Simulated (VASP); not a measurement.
# CuO2 (fluorite type) (Fm-3m) in VASP: a series of runs

CuO2 (fluorite type) is run at these levels: r2SCAN; tasks: single point.

Program: VASP 6.6.1. These are calculated values, not measurements. Logs are shortened: lines on timing, memory, paths and dates and some standing lists are left out, and cuts for length are marked.

## 1. The cell of the first run

Symmetry: Fm-3m, No. 225, cubic system. The conventional cell has a = 4.850 Å, b = 4.850 Å, c = 4.850 Å, α = 90.00°, β = 90.00°, γ = 90.00°. Cu (site symmetry m-3m) has 8 O at 2.10 Å within 2.8 Å. Within 2.8 Å of O (site symmetry -43m) lie 4 Cu at 2.10 Å and 6 O at 2.42 Å.

## 2. Single point, r2SCAN

Contents of POSCAR:

```
CuO2
1.0
    0.0000000000      2.4248437772      2.4248437772
    2.4248437772      0.0000000000      2.4248437772
    2.4248437772      2.4248437772      0.0000000000
Cu O
1 2
Direct
    0.0000000000      0.0000000000      0.0000000000
    0.2500000000      0.2500000000      0.2500000000
    0.7500000000      0.7500000000      0.7500000000
```

Contents of INCAR.step1:

```
SYSTEM = CuO2
PREC = Accurate
ENCUT = 520
ISMEAR = -1
SIGMA = 0.1
LREAL = .False.
LASPH = .True.
NELM = 100
NBANDS = 18
GGA = PE
ALGO = Normal
EDIFF = 1E-4
LWAVE = .True.
LCHARG = .False.
```

Contents of INCAR.step2:

```
SYSTEM = CuO2
PREC = Accurate
ENCUT = 520
EDIFF = 1E-7
ISMEAR = -1
SIGMA = 0.1
LREAL = .False.
LASPH = .True.
NELM = 100
ALGO = Normal
ISIF = 2
LWAVE = .False.
LCHARG = .True.
METAGGA = R2SCAN
LMIXTAU = .True.
LELF = .True.
LVHAR = .True.
NBANDS = 18
ISTART = 1
```

Contents of KPOINTS:

```
regular mesh
0
Gamma
  12 12 12
  0 0 0
```

Potentials or basis: VASP PAW PBE potentials, release 64 (Cu, O).

Command:

```console
$ cat potpaw_PBE.64/Cu/POTCAR potpaw_PBE.64/O/POTCAR > POTCAR
$ cp INCAR.step1 INCAR
$ mpirun -np 1 vasp_std > vasp.out
$ cp INCAR.step2 INCAR
$ mpirun -np 1 vasp_std > vasp.out
```

OUTCAR:

```text
SYSTEM = CuO2
   PREC = Accurate
   ENCUT = 520
   EDIFF = 1E-7
   ISMEAR = -1
   LREAL = .False.
   LASPH = .True.
   NELM = 100
   ISIF = 2
   METAGGA = R2SCAN
   ISTART = 1

 ion  position               nearest neighbor table
   1  0.000  0.000  0.000-   3 2.10   3 2.10   3 2.10   2 2.10   3 2.10   2 2.10   2 2.10   2 2.10

   2  0.250  0.250  0.250-   1 2.10   1 2.10   1 2.10   1 2.10
   3  0.750  0.750  0.750-   1 2.10   1 2.10   1 2.10   1 2.10

  LATTYP: Found a face centered cubic cell.
 ALAT       =     4.8496875544

  Lattice vectors:

 A1 = (   0.0000000000,   2.4248437772,   2.4248437772)
 A2 = (   2.4248437772,   0.0000000000,   2.4248437772)
 A3 = (   2.4248437772,   2.4248437772,   0.0000000000)

Analysis of symmetry for initial positions (statically):
=====================================================================
 Subroutine PRICEL returns:
 Original cell was already a primitive cell.

 Routine SETGRP: Setting up the symmetry group for a
 face centered cubic supercell.

 Subroutine GETGRP returns: Found 48 space group operations
 (whereof 48 operations were pure point group operations)
 out of a pool of 48 trial point group operations.

The static configuration has the point symmetry O_h .

Analysis of symmetry for dynamics (positions and initial velocities):
=====================================================================
 Subroutine PRICEL returns:
 Original cell was already a primitive cell.

 Routine SETGRP: Setting up the symmetry group for a
 face centered cubic supercell.

 Subroutine GETGRP returns: Found 48 space group operations
 (whereof 48 operations were pure point group operations)
 out of a pool of 48 trial point group operations.

The dynamic configuration has the point symmetry O_h .

 Subroutine INISYM returns: Found 48 space group operations
 (whereof 48 operations are pure point group operations),
 and found     1 'primitive' translations

----------------------------------------------------------------------------------------

                                     Primitive cell

  volume of cell :      28.5155

  direct lattice vectors                    reciprocal lattice vectors
     0.000000000  2.424843777  2.424843777    -0.206198851  0.206198851  0.206198851
     2.424843777  0.000000000  2.424843777     0.206198851 -0.206198851  0.206198851
     2.424843777  2.424843777  0.000000000     0.206198851  0.206198851 -0.206198851

  length of vectors
     3.429246956  3.429246956  3.429246956     0.357146886  0.357146886  0.357146886

  position of ions in fractional coordinates (direct lattice)
     0.000000000  0.000000000  0.000000000
     0.250000000  0.250000000  0.250000000
     0.750000000  0.750000000  0.750000000

  ion indices of the primitive-cell ions
   primitive index   ion index
                 1           1
                 2           2
                 3           3

----------------------------------------------------------------------------------------

 KPOINTS: regular mesh

Automatic generation of k-mesh.
 Grid dimensions read from file:
 generate k-points for:   12   12   12

 Generating k-lattice:

  Cartesian coordinates                     Fractional coordinates (reciprocal lattice)
    -0.017183238  0.017183238  0.017183238     0.083333333  0.000000000  0.000000000
     0.017183238 -0.017183238  0.017183238     0.000000000  0.083333333  0.000000000
     0.017183238  0.017183238 -0.017183238     0.000000000  0.000000000  0.083333333

  Length of vectors
     0.029762240  0.029762240  0.029762240

  Shift w.r.t. Gamma in fractional coordinates (k-lattice)
     0.000000000  0.000000000  0.000000000

 Subroutine IBZKPT returns following result:
 ===========================================

 Found     72 irreducible k-points:

 Following reciprocal coordinates:
            Coordinates               Weight
  0.000000  0.000000  0.000000      1.000000
  0.083333  0.000000  0.000000      8.000000
  0.166667  0.000000  0.000000      8.000000
  0.250000  0.000000  0.000000      8.000000
  0.333333  0.000000  0.000000      8.000000
  0.416667  0.000000  0.000000      8.000000
[... 16 lines left out ...]
  0.500000  0.166667  0.000000     24.000000
 -0.416667  0.166667  0.000000     24.000000
 [... further k-points ...]
   k-points           NKPTS =     72   k-points in BZ     NKDIM =     72   number of bands    NBANDS=     18
   number of dos      NEDOS =    301   number of ions     NIONS =      3
   total plane-waves  NPLWV =  21952
   dimension x,y,z NGX =    28 NGY =   28 NGZ =   28
   dimension x,y,z NGXF=    56 NGYF=   56 NGZF=   56
   ions per type =               1   2
   NGX,Y,Z   is equivalent  to a cutoff of  13.57, 13.57, 13.57 a.u.
   NGXF,Y,Z  is equivalent  to a cutoff of  27.15, 27.15, 27.15 a.u.
 SYSTEM =  CuO2
   PREC   = accura    normal or accurate (medium, high low for compatibility)
   ISTART =      1    job   : 0-new  1-cont  2-samecut
   ICHARG =      0    charge: 1-file 2-atom 10-const
   ISPIN  =      1    spin polarized calculation?
   LNONCOLLINEAR =      F non collinear calculations
   LSORBIT =      F    spin-orbit coupling
   LASPH  =      T    aspherical Exc in radial PAW
   ENCUT  =  520.0 eV  38.22 Ry    6.18 a.u.   6.38  6.38  6.38*2*pi/ulx,y,z
   NELM   =    100;   NELMIN=  2; NELMDL=  0     # of ELM steps
   EDIFF  = 0.1E-06   stopping-criterion for ELM
   LREAL  =      F    real-space projection
   EDIFFG = 0.1E-05   stopping-criterion for IOM
   NSW    =      0    number of steps for IOM
   IBRION =     -1    ionic relax: 0-MD 1-quasi-New 2-CG
   NFREE  =      0    steps in history (QN), initial steepest desc. (CG)
   ISIF   =      2    stress and relaxation
   ISYM   =      2    0-nonsym 1-usesym 2-fastsym
   POTIM  = 0.5000    time-step for ionic-motion
   TEBEG  =    0.0;   TEEND  =   0.0 temperature during run
   PSTRESS=    0.0 pullay stress
   NELECT =      23.0000    total number of electrons
   NUPDOWN=      -1.0000    fix difference up-down
   EMIN   =  10.00;   EMAX   =-10.00  energy-range for DOS
   EFERMI =   0.00;   METHOD = LEGACY
   ISMEAR =    -1;   SIGMA  =   0.10  broadening in eV -4-tet -1-fermi 0-gaus
   EFERMI_NEDOS =   21; number of points for ismear=-14 and -15
   IALGO  =     38    algorithm
   IMIX   =      4    mixing-type and parameters
     AMIX     =   0.40;   BMIX     =  1.00
     AMIX_MAG =   1.60;   BMIX_MAG =  1.00
  volume/ion in A,a.u.               =       9.51        64.14
  Fermi-wavevector in a.u.,A,eV,Ry     =   1.523902  2.879757 31.596497  2.322277
  Thomas-Fermi vector in A             =   2.632282
   LORBIT       =      0    0 simple, 1 ext, 2 COOP (PROOUT), +10 PAW based schemes
   METAGGA = R2SCAN    functional components
   LHFCALC =     F    Hartree Fock is set to
   AEXX    =    0.0000 exact exchange contribution
   IVDW    =     0    specifies the selected vdW correction
   LEPSILON=     F    determine dielectric tensor
   LRPA    =     F    only Hartree local field effects (RPA)
 non-spin polarized calculation
  energy-cutoff  :      520.00
  volume of cell :       28.52
 maximum number of plane-waves:       781
 NGX is ok and might be reduce to    28

 number of electron      22.9999989 magnetization

 Free energy of the ion-electron system (eV)
  ---------------------------------------------------
  ext. energy  EPLUGINS =         0.00000000
  ---------------------------------------------------
  free energy    TOTEN  =       -22.20934503 eV

  energy without entropy =      -22.00893680  energy(sigma->0) =      -22.10914092

 E-fermi :   3.7074     XC(G=0): -12.5494

 val. band max:        3.7063782839   @ k =   0.5000   0.2500   0.0833
 cond. band min:       3.7075030927   @ k =   0.3333   0.0000   0.0000
 fundamental gap:      0.0011248088
 Fermi energy:         3.7073744741

 k-point     1 :       0.0000    0.0000    0.0000
  band No.  band energies     occupation
      1     -16.9701      2.00000
      2     -13.1589      2.00000
      3      -2.0755      2.00000
      4      -2.0755      2.00000
      5      -2.0755      2.00000
      6       0.7185      2.00000
[... 10 lines left out ...]
     17      16.3979      0.00000
     18      22.5685      0.00000

 k-point     2 :       0.0833    0.0000    0.0000
  band No.  band energies     occupation
      1     -16.9049      2.00000
      2     -13.2342      2.00000
      3      -2.0318      2.00000
      4      -2.0318      2.00000
      5      -1.9542      2.00000
      6       0.6814      2.00000
[... 10 lines left out ...]
     17      16.5840      0.00000
     18      23.1845      0.00000

 k-point     3 :       0.1667    0.0000    0.0000
  band No.  band energies     occupation
      1     -16.7148      2.00000
      2     -13.4479      2.00000
      3      -1.9073      2.00000
      4      -1.9073      2.00000
      5      -1.6128      2.00000
      6       0.5906      2.00000
[... 10 lines left out ...]
     17      17.1196      0.00000
     18      23.9186      0.00000

 k-point     4 :       0.2500    0.0000    0.0000
  band No.  band energies     occupation
      1     -16.4144      2.00000
      2     -13.7704      2.00000
      3      -1.7240      2.00000
      4      -1.7239      2.00000
      5      -1.1110      2.00000
      6       0.4980      2.00000
[... 375 lines left out ...]
      4      -1.5281      2.00000
      5      -1.2156      2.00000
      6       0.3352      2.00000
[... 10 lines left out ...]
     17      20.0660      0.00000
     18      21.6135      0.00000

 k-point    23 :       0.5000    0.1667    0.0000
  band No.  band energies     occupation
      1     -15.3487      2.00000
      2     -14.7476      2.00000
      3      -1.8561      2.00000
      4      -1.3135      2.00000
      5      -1.2243      2.00000
      6       0.4502      2.00000
[... 10 lines left out ...]
     17      20.6295      0.00000
     18      21.3624      0.00000

 k-point    24 :      -0.4167    0.1667    0.0000
  band No.  band energies     occupation
      1     -15.1856      2.00000
      2     -14.9149      2.00000
      3      -1.9650      2.00000
      4      -1.1298      2.00000
      5      -1.1081      2.00000
      6       0.1149      2.00000
[... 10 lines left out ...]
     17      20.5514      0.00000
     18      21.4847      0.00000

 [... further k-points ...]

------------------------ aborting loop because EDIFF is reached ----------------------------------------

  FORCE on cell =-STRESS in cart. coord.  units (eV):
  Direction    XX          YY          ZZ          XY          YZ          ZX
  --------------------------------------------------------------------------------------
  -------------------------------------------------------------------------------------
  Total       -1.4056528     -1.4056528     -1.4056528      0.0000000     -0.0000000      0.0000000
  in kB      -78.9782236    -78.9782236    -78.9782236      0.0000000     -0.0000000      0.0000000
  external PRESSURE =     -78.9782236 kB  Pullay stress =       0.0000000 kB

 VOLUME and BASIS-vectors are now :
 -----------------------------------------------------------------------------
  energy-cutoff  :      520.00
  volume of cell :       28.52
      direct lattice vectors                 reciprocal lattice vectors
     0.000000000  2.424843777  2.424843777    -0.206198851  0.206198851  0.206198851
     2.424843777  0.000000000  2.424843777     0.206198851 -0.206198851  0.206198851
     2.424843777  2.424843777  0.000000000     0.206198851  0.206198851 -0.206198851

 POSITION                                       TOTAL-FORCE (eV/Angst)
 -----------------------------------------------------------------------------------
      0.00000      0.00000      0.00000         0.000000      0.000000     -0.000000
      1.21242      1.21242      1.21242        -0.000000     -0.000000     -0.000000
      3.63727      3.63727      3.63727         0.000000      0.000000      0.000000
 -----------------------------------------------------------------------------------
    total drift:                               -0.000000     -0.000000      0.000000

  FREE ENERGIE OF THE ION-ELECTRON SYSTEM (eV)
  ---------------------------------------------------
  free  energy   TOTEN  =       -22.2093450338 eV

  energy  without entropy=      -22.0089368047  energy(sigma->0) =      -22.10914092
```

Wall time 98 s (1 thread of Intel Xeon 6975P-C (Granite Rapids), shared host); peak memory 0.18 GiB.

What came out:

```
Free energy            : -22.2093 eV
Pressure               : -7.9 GPa
Band gap on the k mesh : zero (an odd number of electrons rules out a gap without spin polarisation)
```

Levels at points of the mesh, in eV from the Fermi level:
```csv
k point,band 9,band 10,band 11,band 12,band 13,band 14
"(0.00, 0.00, 0.00)",-1.03,-1.03,-0.08,-0.08,-0.08,6.31
"(0.50, 0.00, 0.00)",-2.86,-2.86,-2.20,0.03,0.03,10.46
"(0.50, 0.50, 0.00)",-2.56,-2.31,0.06,0.67,0.67,9.24
```

Caveat: the cell stands under tension; the PAW data sets were made with another functional, which shifts forces and pressure a little; an odd number of electrons without spin polarisation forces a metal; a magnetic or distorted state may lie lower; semilocal functionals often make such compounds metallic where correlation or magnetic order opens a gap, which also shifts bond lengths.

## 3. Single point, r2SCAN

This run uses another cell than the first one, of 9.79 Å³/atom.

Contents of POSCAR:

```
CuO2
1.0
    0.0000000000      2.4486182715      2.4486182715
    2.4486182715      0.0000000000      2.4486182715
    2.4486182715      2.4486182715      0.0000000000
Cu O
1 2
Direct
    0.0000000000      0.0000000000      0.0000000000
    0.2500000000      0.2500000000      0.2500000000
    0.7500000000      0.7500000000      0.7500000000
```

Contents of INCAR.step1:

```
PREC = Accurate
ENCUT = 520
ISMEAR = -1
SIGMA = 0.1
LREAL = False
LASPH = True
NELM = 60
NBANDS = 18
GGA = PE
ALGO = Normal
EDIFF = 1E-4
LWAVE = True
LCHARG = False
```

Contents of INCAR.step2:

```
PREC = Accurate
ENCUT = 520
EDIFF = 1E-7
ISMEAR = -1
SIGMA = 0.1
LREAL = False
LASPH = True
NELM = 60
ALGO = Normal
ISIF = 2
LWAVE = False
LCHARG = True
METAGGA = R2SCAN
LMIXTAU = True
LELF = True
LVHAR = True
NBANDS = 18
ISTART = 1
```

Contents of KPOINTS:

```
regular mesh
0
Gamma
  12 12 12
```

Potentials or basis: VASP PAW PBE potentials, release 64 (Cu, O).

Command:

```console
$ cat potpaw_PBE.64/Cu/POTCAR potpaw_PBE.64/O/POTCAR > POTCAR
$ cp INCAR.step1 INCAR
$ mpirun -np 1 vasp_std > vasp.out
$ cp INCAR.step2 INCAR
$ mpirun -np 1 vasp_std > vasp.out
```

It took 1.7 min on 1 thread of Intel Xeon 6975P-C (Granite Rapids), shared host; peak memory 0.18 GiB.

It converged, with:

* Free energy: -22.1574 eV
* Pressure: -12.2 GPa
* Band gap on the k mesh: zero (an odd number of electrons rules out a gap without spin polarisation)

Levels at points of the mesh, in eV from the Fermi level:
```
           k point  band 8  band 9  band 10  band 11  band 12  band 13  band 14  band 15
(0.00, 0.00, 0.00)   -0.98   -0.97    -0.97    -0.09    -0.09    -0.09     6.08    12.61
(0.50, 0.00, 0.00)   -2.80   -2.73    -2.73    -2.15     0.03     0.03    10.17    11.29
(0.50, 0.50, 0.00)   -2.74   -2.47    -2.26     0.07     0.64     0.64     9.12    12.59
```

Caveat: the cell stands under tension; the PAW data sets were made with another functional, which shifts forces and pressure a little; an odd number of electrons without spin polarisation forces a metal; a magnetic or distorted state may lie lower; semilocal functionals often make such compounds metallic where correlation or magnetic order opens a gap, which also shifts bond lengths. With open d or f shells a metallic result of r2SCAN can be an artefact of self-interaction; +U or a hybrid may open a gap.

## 4. Single point, r2SCAN

This run uses another cell than the first one, of 9.79 Å³/atom.

POSCAR is that of step 3.

Contents of INCAR.step1:

```
SYSTEM = CuO2
  PREC = Accurate
  ENCUT = 520
  ISMEAR = -1
  SIGMA = 0.1
  LREAL = .False.
  LASPH = .True.
  NELM = 60
  NBANDS = 18
  GGA = PE
  ALGO = Normal
  EDIFF = 1E-4
  LWAVE = .True.
  LCHARG = .False.
```

Contents of INCAR.step2:

```
SYSTEM = CuO2
  PREC = Accurate
  ENCUT = 520
  EDIFF = 1E-6
  ISMEAR = -1
  SIGMA = 0.1
  LREAL = .False.
  LASPH = .True.
  NELM = 60
  ALGO = Normal
  ISIF = 2
  LWAVE = .False.
  LCHARG = .False.
  METAGGA = R2SCAN
  LMIXTAU = .True.
  NBANDS = 18
  ISTART = 1
```

Contents of KPOINTS:

```
regular mesh
0
Gamma
  12 12 12
  0 0 0
```

Potentials or basis: VASP PAW PBE potentials, release 64 (Cu, O).

Command:

```console
$ cat potpaw_PBE.64/Cu/POTCAR potpaw_PBE.64/O/POTCAR > POTCAR
$ cp INCAR.step1 INCAR
$ mpirun -np 1 vasp_std > vasp.out
$ cp INCAR.step2 INCAR
$ mpirun -np 1 vasp_std > vasp.out
```

OUTCAR:

```text
SYSTEM = CuO2
   PREC = Accurate
   ENCUT = 520
   EDIFF = 1E-6
   ISMEAR = -1
   LREAL = .False.
   LASPH = .True.
   NELM = 60
   ISIF = 2
   METAGGA = R2SCAN
   ISTART = 1

 ion  position               nearest neighbor table
   1  0.000  0.000  0.000-   3 2.12   3 2.12   3 2.12   2 2.12   3 2.12   2 2.12   2 2.12   2 2.12

   2  0.250  0.250  0.250-   1 2.12   1 2.12   1 2.12   1 2.12
   3  0.750  0.750  0.750-   1 2.12   1 2.12   1 2.12   1 2.12

  LATTYP: Found a face centered cubic cell.
[... 698 lines left out ...]

  FORCE on cell =-STRESS in cart. coord.  units (eV):
  Direction    XX          YY          ZZ          XY          YZ          ZX
  --------------------------------------------------------------------------------------
  -------------------------------------------------------------------------------------
  Total       -2.2340857     -2.2340857     -2.2340857     -0.0000000      0.0000000     -0.0000000
  in kB     -121.9037751   -121.9037751   -121.9037751     -0.0000000      0.0000000     -0.0000000
  external PRESSURE =    -121.9037751 kB  Pullay stress =       0.0000000 kB

 VOLUME and BASIS-vectors are now :
 -----------------------------------------------------------------------------
  energy-cutoff  :      520.00
  volume of cell :       29.36
      direct lattice vectors                 reciprocal lattice vectors
     0.000000000  2.448618271  2.448618271    -0.204196794  0.204196794  0.204196794
     2.448618271  0.000000000  2.448618271     0.204196794 -0.204196794  0.204196794
     2.448618271  2.448618271  0.000000000     0.204196794  0.204196794 -0.204196794

 POSITION                                       TOTAL-FORCE (eV/Angst)
 -----------------------------------------------------------------------------------
      0.00000      0.00000      0.00000         0.000000      0.000000      0.000000
      1.22431      1.22431      1.22431        -0.000000      0.000000     -0.000000
      3.67293      3.67293      3.67293         0.000000     -0.000000      0.000000
 -----------------------------------------------------------------------------------
    total drift:                               -0.000000     -0.000000      0.000000

  FREE ENERGIE OF THE ION-ELECTRON SYSTEM (eV)
  ---------------------------------------------------
  free  energy   TOTEN  =       -22.1574283782 eV

  energy  without entropy=      -21.9543111213  energy(sigma->0) =      -22.05586975
```

Run time: 86 s. Hardware: 1 thread of Intel Xeon 6975P-C (Granite Rapids), shared host; peak memory 0.18 GiB.

What came out:

```yaml
Free_energy: -22.1574 eV
Pressure: -12.2 GPa
Band_gap_on_the_k_mesh: zero (an odd number of electrons rules out a gap without spin polarisation)
```

Levels at points of the mesh, in eV from the Fermi level:
```
           k point  band 8  band 9  band 10  band 11  band 12  band 13  band 14  band 15
(0.00, 0.00, 0.00)   -0.98   -0.97    -0.97    -0.09    -0.09    -0.09     6.08    12.61
(0.50, 0.00, 0.00)   -2.80   -2.73    -2.73    -2.15     0.03     0.03    10.17    11.29
(0.50, 0.50, 0.00)   -2.74   -2.47    -2.26     0.07     0.64     0.64     9.12    12.59
```

Caveat: the cell stands under tension; the PAW data sets were made with another functional, which shifts forces and pressure a little; an odd number of electrons without spin polarisation forces a metal; a magnetic or distorted state may lie lower; semilocal functionals often make such compounds metallic where correlation or magnetic order opens a gap, which also shifts bond lengths. With open d or f shells a metallic result of r2SCAN can be an artefact of self-interaction; +U or a hybrid may open a gap.
